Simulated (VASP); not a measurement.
# Zn (P6_3/mmc) in VASP: notebook

Zn is run at these levels: PBE; tasks: relaxation of cell and atoms.

Everything below comes from runs of VASP 6.6.1. Logs are shortened: lines on timing, memory, paths and dates and some standing lists are left out, and cuts for length are marked.

## 1. The cell of the first run

It takes space group P6_3/mmc (No. 194, hexagonal). Conventional cell: a = 2.562 Å, b = 2.562 Å, c = 4.372 Å, α = 90.00°, β = 90.00°, γ = 120.00°. Zn (site symmetry -6m2) has 12 Zn at 2.56 to 2.64 Å within 3.4 Å.

## 2. Relaxation of cell and atoms, PBE, target pressure 22 GPa, at which the enthalpy is minimised

INCAR reads:

```
SYSTEM = Zn
ALGO = Normal ; EDIFF = 1E-6
EDIFFG = -0.005 ; ENCUT = 600
GGA = PE ; IBRION = 2
ISIF = 3 ; ISMEAR = -1
LASPH = .TRUE. ; LCHARG = .FALSE.
LREAL = .FALSE. ; LWAVE = .FALSE.
NELM = 60 ; NSW = 32
PREC = Accurate ; PSTRESS = 220.0
SIGMA = 0.08
```

KPOINTS reads:

```
k-points
0
G
  17 17 9
  0 0 0
```

POSCAR reads:

```
Zn
1.0
    2.5619960313      0.0000000000      0.0000000000
   -1.2809980157      2.2187536475      0.0000000000
    0.0000000000      0.0000000000      4.3721486529
Zn
2
Direct
    0.3333333333      0.6666666667      0.2500000000
    0.6666666667      0.3333333333      0.7500000000
```

Potentials or basis: VASP PAW PBE potentials, release 64 (Zn).

Command:

```sh
$ cat potpaw_PBE.64/Zn/POTCAR > POTCAR
$ mpirun -np 1 vasp_std > vasp.out
```

OUTCAR:

```text
SYSTEM = Zn
   EDIFF = 1E-6
   EDIFFG = -0.005
   ENCUT = 600
   GGA = PE
   IBRION = 2
   ISIF = 3
   ISMEAR = -1
   LASPH = .TRUE.
   LREAL = .FALSE.
   NELM = 60
   NSW = 32
   PREC = Accurate
   PSTRESS = 220.0

 ion  position               nearest neighbor table
   1  0.333  0.667  0.250-   2 2.64   2 2.64   2 2.64   2 2.64   2 2.64   2 2.64
   2  0.667  0.333  0.750-   1 2.64   1 2.64   1 2.64   1 2.64   1 2.64   1 2.64

  LATTYP: Found a hexagonal cell.
 ALAT       =     2.5619960313
 C/A-ratio  =     1.7065399788

  Lattice vectors:

 A1 = (   2.5619960313,   0.0000000000,   0.0000000000)
 A2 = (  -1.2809980157,   2.2187536475,   0.0000000000)
 A3 = (   0.0000000000,   0.0000000000,   4.3721486529)

Analysis of symmetry for initial positions (statically):
=====================================================================
 Subroutine PRICEL returns:
 Original cell was already a primitive cell.

 Routine SETGRP: Setting up the symmetry group for a
 hexagonal supercell.

 Subroutine GETGRP returns: Found 24 space group operations
 (whereof 12 operations were pure point group operations)
 out of a pool of 24 trial point group operations.

The static configuration has the point symmetry D_3d.
 The point group associated with its full space group is D_6h.

Analysis of symmetry for dynamics (positions and initial velocities):
=====================================================================
 Subroutine PRICEL returns:
 Original cell was already a primitive cell.

 Routine SETGRP: Setting up the symmetry group for a
 hexagonal supercell.

 Subroutine GETGRP returns: Found 24 space group operations
 (whereof 12 operations were pure point group operations)
 out of a pool of 24 trial point group operations.

The dynamic configuration has the point symmetry D_3d.
 The point group associated with its full space group is D_6h.

 Subroutine INISYM returns: Found 24 space group operations
 (whereof 12 operations are pure point group operations),
 and found     1 'primitive' translations

----------------------------------------------------------------------------------------

                                     Primitive cell

  volume of cell :      24.8532

  direct lattice vectors                    reciprocal lattice vectors
     2.561996031  0.000000000  0.000000000     0.390320667  0.225351742  0.000000000
    -1.280998016  2.218753647  0.000000000     0.000000000  0.450703484  0.000000000
     0.000000000  0.000000000  4.372148653     0.000000000  0.000000000  0.228720494

  length of vectors
     2.561996031  2.561996031  4.372148653     0.450703484  0.450703484  0.228720494

  position of ions in fractional coordinates (direct lattice)
     0.333333333  0.666666667  0.250000000
     0.666666667  0.333333333  0.750000000

  ion indices of the primitive-cell ions
   primitive index   ion index
                 1           1
                 2           2

----------------------------------------------------------------------------------------

 KPOINTS: k-points

Automatic generation of k-mesh.
 Grid dimensions read from file:
 generate k-points for:   17   17    9

 Generating k-lattice:

  Cartesian coordinates                     Fractional coordinates (reciprocal lattice)
     0.022960039  0.013255985  0.000000000     0.058823529 -0.000000000  0.000000000
     0.000000000  0.026511970  0.000000000     0.000000000  0.058823529  0.000000000
     0.000000000  0.000000000  0.025413388     0.000000000  0.000000000  0.111111111

  Length of vectors
     0.026511970  0.026511970  0.025413388

  Shift w.r.t. Gamma in fractional coordinates (k-lattice)
     0.000000000  0.000000000  0.000000000

 Subroutine IBZKPT returns following result:
 ===========================================

 Found    165 irreducible k-points:

 Following reciprocal coordinates:
            Coordinates               Weight
  0.000000  0.000000  0.000000      1.000000
  0.058824  0.000000  0.000000      6.000000
  0.117647  0.000000  0.000000      6.000000
  0.176471  0.000000  0.000000      6.000000
  0.235294  0.000000  0.000000      6.000000
  0.294118  0.000000  0.000000      6.000000
[... 16 lines left out ...]
  0.411765  0.117647  0.000000     12.000000
  0.176471  0.176471  0.000000      6.000000
 [... further k-points ...]
   k-points           NKPTS =    165   k-points in BZ     NKDIM =    165   number of bands    NBANDS=     16
   number of dos      NEDOS =    301   number of ions     NIONS =      2
   total plane-waves  NPLWV =  14400
   dimension x,y,z NGX =    20 NGY =   20 NGZ =   36
   dimension x,y,z NGXF=    40 NGYF=   40 NGZF=   72
   ions per type =               2
   NGX,Y,Z   is equivalent  to a cutoff of  12.98, 12.98, 13.69 a.u.
   NGXF,Y,Z  is equivalent  to a cutoff of  25.96, 25.96, 27.38 a.u.
 SYSTEM =  Zn
   PREC   = accura    normal or accurate (medium, high low for compatibility)
   ISTART =      0    job   : 0-new  1-cont  2-samecut
   ICHARG =      2    charge: 1-file 2-atom 10-const
   ISPIN  =      1    spin polarized calculation?
   LNONCOLLINEAR =      F non collinear calculations
   LSORBIT =      F    spin-orbit coupling
   LASPH  =      T    aspherical Exc in radial PAW
   ENCUT  =  600.0 eV  44.10 Ry    6.64 a.u.   5.12  5.12  8.73*2*pi/ulx,y,z
   NELM   =     60;   NELMIN=  2; NELMDL= -5     # of ELM steps
   EDIFF  = 0.1E-05   stopping-criterion for ELM
   LREAL  =      F    real-space projection
   EDIFFG = -.5E-02   stopping-criterion for IOM
   NSW    =     32    number of steps for IOM
   IBRION =      2    ionic relax: 0-MD 1-quasi-New 2-CG
   NFREE  =      1    steps in history (QN), initial steepest desc. (CG)
   ISIF   =      3    stress and relaxation
   ISYM   =      2    0-nonsym 1-usesym 2-fastsym
   POTIM  = 0.5000    time-step for ionic-motion
   TEBEG  =    0.0;   TEEND  =   0.0 temperature during run
   PSTRESS=  220.0 pullay stress
   NELECT =      24.0000    total number of electrons
   NUPDOWN=      -1.0000    fix difference up-down
   EMIN   =  10.00;   EMAX   =-10.00  energy-range for DOS
   EFERMI =   0.00;   METHOD = LEGACY
   ISMEAR =    -1;   SIGMA  =   0.08  broadening in eV -4-tet -1-fermi 0-gaus
   EFERMI_NEDOS =   21; number of points for ismear=-14 and -15
   IALGO  =     38    algorithm
   IMIX   =      4    mixing-type and parameters
     AMIX     =   0.40;   BMIX     =  1.00
     AMIX_MAG =   1.60;   BMIX_MAG =  1.00
  volume/ion in A,a.u.               =      12.43        83.86
  Fermi-wavevector in a.u.,A,eV,Ry     =   1.618146  3.057853 35.625456  2.618397
  Thomas-Fermi vector in A             =   2.712456
   LORBIT       =      0    0 simple, 1 ext, 2 COOP (PROOUT), +10 PAW based schemes
   GGA     = PE    functional components
   LHFCALC =     F    Hartree Fock is set to
   AEXX    =    0.0000 exact exchange contribution
   IVDW    =     0    specifies the selected vdW correction
   LEPSILON=     F    determine dielectric tensor
   LRPA    =     F    only Hartree local field effects (RPA)
 conjugate gradient relaxation of ions
 non-spin polarized calculation
  energy-cutoff  :      600.00
  volume of cell :       24.85
 maximum number of plane-waves:       846
   NGX = 11   NGY = 11   NGZ = 17

--------------------------------------- Ionic step        1  -------------------------------------------

 number of electron      23.9999970 magnetization

 Free energy of the ion-electron system (eV)
  ---------------------------------------------------
  ext. energy  EPLUGINS =         0.00000000
  ---------------------------------------------------
  free energy    TOTEN  =        -1.90593195 eV

  energy without entropy =       -1.89974132  energy(sigma->0) =       -1.90283664

------------------------ aborting loop because EDIFF is reached ----------------------------------------

  FORCE on cell =-STRESS in cart. coord.  units (eV):
  Direction    XX          YY          ZZ          XY          YZ          ZX
  --------------------------------------------------------------------------------------
  -------------------------------------------------------------------------------------
  Total        3.5172977      3.5172977      3.4923594     -0.0000000      0.0000000      0.0000000
  in kB      226.7447589    226.7447589    225.1370971     -0.0000000      0.0000000      0.0000000
  external PRESSURE =       6.2088716 kB  Pullay stress =     220.0000000 kB
[... 61 lines left out ...]
  enthalpy is  TOTEN    =         1.5067881965 eV   P V=        3.4365118450

--------------------------------------- Ionic step        3  -------------------------------------------

 number of electron      23.9999972 magnetization

 Free energy of the ion-electron system (eV)
  ---------------------------------------------------
  ext. energy  EPLUGINS =         0.00000000
  ---------------------------------------------------
  free energy    TOTEN  =        -1.91692368 eV

  energy without entropy =       -1.91067864  energy(sigma->0) =       -1.91380116

 E-fermi :   4.8988     XC(G=0): -12.6455

 val. band max:        4.8664822290   @ k =   0.2941   0.2941   0.3333
 cond. band min:       5.0137068420   @ k =   0.2941   0.0588   0.0000
 fundamental gap:      0.1472246130
 Fermi energy:         4.8987775189

 k-point     1 :       0.0000    0.0000    0.0000
  band No.  band energies     occupation
      1      -7.4249      2.00000
      2      -4.7928      2.00000
      3      -3.7285      2.00000
      4      -3.5723      2.00000
      5      -3.5723      2.00000
      6      -3.4638      2.00000
[... 8 lines left out ...]
     15      22.9591      0.00000
     16      23.6358      0.00000
[... 420 lines left out ...]
  band No.  band energies     occupation
      1      -4.8768      2.00000
      2      -4.1201      2.00000
      3      -3.9916      2.00000
      4      -3.9822      2.00000
      5      -3.5690      2.00000
      6      -3.5657      2.00000
[... 8 lines left out ...]
     15      11.4627      0.00000
     16      18.8203      0.00000

 [... further k-points ...]

------------------------ aborting loop because EDIFF is reached ----------------------------------------

  FORCE on cell =-STRESS in cart. coord.  units (eV):
  Direction    XX          YY          ZZ          XY          YZ          ZX
  --------------------------------------------------------------------------------------
  -------------------------------------------------------------------------------------
  Total        3.4319933      3.4319933      3.4247255     -0.0000000      0.0000000      0.0000000
  in kB      220.5447013    220.5447013    220.0776582     -0.0000000      0.0000000      0.0000000
  external PRESSURE =       0.3890203 kB  Pullay stress =     220.0000000 kB
[... 17 lines left out ...]
  FREE ENERGIE OF THE ION-ELECTRON SYSTEM (eV)
  ---------------------------------------------------
  free  energy   TOTEN  =        -1.9169236798 eV

  energy  without entropy=       -1.9106786403  energy(sigma->0) =       -1.91380116

  enthalpy is  TOTEN    =         1.5065933179 eV   P V=        3.4235169977

 reached required accuracy - stopping structural energy minimisation
```

Wall time 2.1 min (1 thread of Intel Xeon 8259CL, shared host); peak memory 0.19 GiB.

What came out:

| Item | Value |
| --- | --- |
| Free energy | -1.9169 eV |
| Relaxed volume | 12.47 Å³/atom |
| Relaxed cell | a = 2.565 Å, b = 2.565 Å, c = 4.376 Å, α = 90.00°, β = 90.00°, γ = 120.00° |
| Space group after relaxing (to 0.1 Å) | P6_3/mmc (No. 194) |
| Energy change on relaxing (the run minimises the enthalpy) | -5.5 meV/atom |
| Ionic steps | 3 |
| Pressure after relaxing | 22.0 GPa |
| Band gap on the k mesh | zero (bands 12 and 13 overlap by 3.44 eV) |

Step by step:
```
step  energy change (eV)  largest force (eV/Å)  pressure (GPa)  volume (Å³)
   1              0.0000                0.0000           22.62        24.85
   2             -0.0238                0.0000           21.35        25.03
   3             -0.0110                0.0000           22.04        24.93
```

Final structure:
```
CELL_PARAMETERS angstrom
2.56494 0.00000 0.00000
-1.28247 2.22130 0.00000
0.00000 0.00000 4.37598
ATOMIC_POSITIONS crystal
Zn 0.33333 0.66667 0.25000
Zn 0.66667 0.33333 0.75000
```

Caveat: the cell is relaxed towards a set pressure, so the run minimises the enthalpy, not the energy.

(Continued in part 2 of 2.)

The gap in the log of VASP goes by the Fermi energy; the results here count the filled bands.